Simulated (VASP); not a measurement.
A run of VASP 6.6.1 is set up as follows.

INCAR

```
SYSTEM = FeSi
PREC = Accurate
ENCUT = 520
EDIFF = 1E-6
ISMEAR = 0
SIGMA = 0.05
LREAL = .False.
LASPH = .True.
NELM = 100
ALGO = Normal
ISIF = 2
LWAVE = .False.
LCHARG = .False.
GGA = PS
NBANDS = 34
```

KPOINTS

```
Automatic mesh
0
Gamma
  8 8 8
  0 0 0
```

POSCAR

```
FeSi
1.0
    4.4035373333      0.0000000000      0.0000000000
    0.0000000000      4.4035373333      0.0000000000
    0.0000000000      0.0000000000      4.4035373333
Fe Si
4 4
Direct
    0.1368615787      0.1368615787      0.1368615787
    0.3631384213      0.8631384213      0.6368615787
    0.6368615787      0.3631384213      0.8631384213
    0.8631384213      0.6368615787      0.3631384213
    0.8409949847      0.8409949847      0.8409949847
    0.6590050153      0.1590050153      0.3409949847
    0.3409949847      0.6590050153      0.1590050153
    0.1590050153      0.3409949847      0.6590050153
```

Potentials or basis: VASP PAW PBE potentials, release 64 (Fe, Si).

The run is started by

```console
$ cat potpaw_PBE.64/Fe/POTCAR potpaw_PBE.64/Si/POTCAR > POTCAR
$ mpirun -np 1 vasp_std > vasp.out
```

(1) What does it give for the band gap on the k mesh?

(2) What does it give for the pressure?

(3) What does it give for the largest force?

## Answers

(1) 0.14 eV (least direct gap 0.16 eV).

(2) 0.6 GPa.

(3) 0.047 eV/Å.

Caveat: the PAW data sets were made with another functional, which shifts forces and pressure a little.

The PBEsol single point behind this (8 atoms in its input) took 97 s of wall time on one MPI rank of Intel Xeon 6975P-C (Granite Rapids). The host was shared with other jobs, which can slow a run.
